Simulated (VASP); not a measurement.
Here is a VASP 6.6.1 calculation.

File INCAR:

```
PREC = Accurate
ENCUT = 500
EDIFF = 1E-6
ISMEAR = 0
SIGMA = 0.1
LREAL = F
LASPH = T
NELM = 120
ALGO = Normal
ISIF = 2
LWAVE = F
LCHARG = F
GGA = PE
IVDW = 12
NBANDS = 12
GGA_COMPAT = F
```

KPOINTS

```
Automatic mesh
0
Gamma
  18 18 18
```

Contents of POSCAR:

```
Nb
1.0
    0.0000000000      2.0820439943      2.0820439943
    2.0820439943      0.0000000000      2.0820439943
    2.0820439943      2.0820439943      0.0000000000
Nb
1
Direct
    0.0000000000      0.0000000000      0.0000000000
```

Potentials or basis: VASP PAW PBE potentials, release 64 (Nb_sv).

Command:

```sh
$ cat potpaw_PBE.64/Nb_sv/POTCAR > POTCAR
$ mpirun -np 1 vasp_std > vasp.out
```

Problem. Predict the band gap on the k mesh.

Solution. Zero (an odd number of electrons rules out a gap without spin polarisation).

Problem. What does it give for the dispersion energy per atom?

Solution. -0.735 eV.

Problem. Estimate the pressure.

Solution. -0.4 GPa.

The PBE+D3(BJ) single point behind this took 34 s (wall time) on one MPI rank of Intel Xeon 8481C. The host was shared with other jobs, which can slow a run.
